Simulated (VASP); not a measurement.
Set up this calculation in VASP 6.6.1, as the native input.

```yaml
Task: single point
Functional: LDA
Potentials_or_basis: VASP PAW LDA potentials, release 64 (Sc_sv, La, N)
Cutoff: 600 eV
k_mesh: 6 × 6 × 2
Occupations: gaussian, width 0.01 eV
Spin: no spin polarisation
Dipole_correction: no
Further_INCAR_settings: ALGO = Normal; EDIFF = 1e-06; NBANDS = 24
```

The structure of LaScN2 lies in POSCAR:

```
LaScN2
1.0
    3.8198637387      0.0000000000      0.0000000000
   -1.9099318694      3.3080990367      0.0000000000
    0.0000000000      0.0000000000      5.7195678186
Sc La N
1 1 2
Direct
    0.3333333333      0.6666666667     -0.0038927467
    0.6666666667      0.3333333333      0.4764946957
    0.3333333333      0.6666666667      0.3522729655
    0.6666666667      0.3333333333      0.9251250855
```

One way to write it, as run:

INCAR

```
  PREC = Accurate
  ENCUT = 600
  EDIFF = 1E-6
  ISMEAR = 0
  SIGMA = 0.01
  LREAL = F
  LASPH = T
  NELM = 200
  ALGO = Normal
  ISIF = 2
  LWAVE = F
  LCHARG = F
  GGA = CA
  NBANDS = 24
  GGA_COMPAT = F
  LMAXMIX = 6
```

KPOINTS

```
regular mesh
0
Gamma
  6 6 2
```

Potentials or basis: VASP PAW LDA potentials, release 64 (Sc_sv, La, N).

Run with:

```sh
$ cat potpaw_LDA.64/Sc_sv/POTCAR potpaw_LDA.64/La/POTCAR potpaw_LDA.64/N/POTCAR > POTCAR
$ mpirun -np 1 vasp_std > vasp.out
```

Results of the run:

| Property | Result |
| --- | --- |
| Pressure | -5.0 GPa |
| Largest force | 0.035 eV/Å |
| Band gap on the k mesh | 1.88 eV (least direct gap 2.20 eV) |

Caveat: the k points lie up to 0.55 Å⁻¹ apart; spin-orbit coupling is left out, which moves the levels of the heavy elements.

Run time: 36 s on 1 thread of Intel Xeon 8481C, with other jobs on the host, peak memory 0.21 GiB.
